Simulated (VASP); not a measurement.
# Bi2Se5: single point with PBE

Crystal: Bi2Se5.

```
CELL_PARAMETERS angstrom
5.81396 0.00000 0.00000
0.00000 5.81396 0.00000
0.00000 0.00000 7.27121
ATOMIC_POSITIONS crystal
Bi 0.00000 0.50000 0.50000
Bi 0.50000 0.00000 0.50000
Se 0.00000 0.00000 0.84062
Se 0.00000 0.00000 0.15938
Se 0.50000 0.50000 0.00000
Se 0.50000 0.50000 0.50000
Se 0.00000 0.00000 0.50000
```

The cell was generated, and may not be a known phase.

| Quantity | Value |
| --- | --- |
| Program | VASP 6.6.1 |
| Task | single point |
| Functional | PBE |
| Potentials or basis | VASP PAW PBE potentials, release 64 (Bi_d, Se) |
| Cutoff | 500 eV |
| k mesh | 3 × 3 × 2 |
| Occupations | gaussian, width 0.15 eV |
| Spin | no spin polarisation |

The pressure is 0.3 GPa, the largest force is 0.038 eV/Å and the band gap on the k mesh is zero (bands 30 and 31 overlap by 0.27 eV).

Forces in eV/Å, atoms in the order of the input:
```
Bi   0.000  0.000  0.000
Bi   0.000  0.000  0.000
Se   0.000  0.000  0.038
Se   0.000  0.000 -0.038
Se   0.000  0.000  0.000
Se   0.000  0.000  0.000
Se   0.000  0.000  0.000
```

Stress tensor (GPa, compression positive):
```
 0.67  0.00  0.00
 0.00  0.67  0.00
 0.00  0.00 -0.37
```

Levels at points of the mesh, in eV from the Fermi level:
```tsv
k point	band 28	band 29	band 30	band 31	band 32	band 33
(0.00, 0.00, 0.00)	-0.92	-0.20	-0.05	-0.05	0.15	0.62
(0.00, 0.00, 0.50)	-0.12	-0.12	-0.01	-0.01	0.40	1.66
```

It took 100 s on 1 thread of Intel Xeon 8481C (shared host), peak memory 0.31 GiB.

Caveat: the k points lie up to 0.43 Å⁻¹ apart; spin-orbit coupling is left out, which moves the levels of the heavy elements.
